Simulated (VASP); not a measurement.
Write the native input for VASP 6.6.1 that does the following.

```yaml
Task: single point
Functional: PBE
Dispersion: D3(BJ)
Potentials_or_basis: VASP PAW PBE potentials, release 64 (O, H, Cl)
Cutoff: 520 eV
k_mesh: 1 × 1 × 1
Occupations: fermi-dirac, width 0.02 eV
Spin: no spin polarisation
Dipole_correction: no
Further_INCAR_settings: LREAL = Auto; ALGO = Normal; EDIFF = 1e-07; NBANDS = 44
```

The structure of H13ClO6 lies in POSCAR:

```
H13ClO6
1.0
    5.6959650000      0.0000000000      0.0000000000
    0.0000000000      5.6959650000      0.0000000000
    0.0000000000      0.0000000000      5.6959650000
O H Cl
6 13 1
Direct
    0.7382067832      0.9846092804      0.4698413702
    0.4001077956      0.6027073551      0.3138537544
    0.9957048542      0.6724409297     -0.0352881382
    0.7382243395      0.3211747263      0.1497375774
    0.0016151785      0.4563932538      0.5640132971
    0.5442624735      0.5747577452      0.7450888480
    0.9033412249      1.0094689837      0.5211759553
    0.6443508694      1.0322921577      0.6023211168
    0.4507225729      0.7686844986      0.2756161599
    0.5071309251      0.4892937369      0.2305667257
    0.9344860792      0.5317272841      0.0416786269
    1.1170188019      0.7421042791      0.0487186982
    0.6478445707      0.2149591860      0.0419244149
    0.7557104020      0.2048818769      0.2764413054
    0.0738944147      0.5584303977      0.6893651910
    0.0698389123      0.4803926990      0.4098339790
    0.4478784543      0.5685077068      0.5905584041
    0.7077290679      0.5314990524      0.6995478378
    0.5304281189      0.7372763000      0.8138041579
    0.4192617054      1.0001290387      0.9323090995
```

These files were run (other wordings do the same):

INCAR

```
SYSTEM = H13ClO6
  ALGO = Normal
  EDIFF = 1E-7
  ENCUT = 520
  GGA = PE
  ISIF = 2
  ISMEAR = -1
  IVDW = 12
  LASPH = .True.
  LCHARG = .True.
  LELF = .True.
  LREAL = Auto
  LVHAR = .True.
  LWAVE = .False.
  NBANDS = 44
  NELM = 80
  PREC = Accurate
  SIGMA = 0.02
```

KPOINTS

```
k-points
0
Gamma
  1 1 1
  0 0 0
```

Potentials or basis: VASP PAW PBE potentials, release 64 (O, H, Cl).

Command:

```console
$ cat potpaw_PBE.64/O/POTCAR potpaw_PBE.64/H/POTCAR potpaw_PBE.64/Cl/POTCAR > POTCAR
$ mpirun -np 1 vasp_gam > vasp.out
```

It gave:

```yaml
Pressure: 2.6 GPa
Largest_force: 2.622 eV/Å
Band_gap_on_the_k_mesh: 4.85 eV
Dispersion_energy_per_atom: -0.047 eV
```

Caveat: the k points lie up to 1.10 Å⁻¹ apart.

Wall time 32 s on 1 thread of Intel(R) Xeon(R) Platinum 8259CL CPU @ 2.50GHz (Skylake/Cascade Lake), with other jobs on the host, peak memory 0.24 GiB.
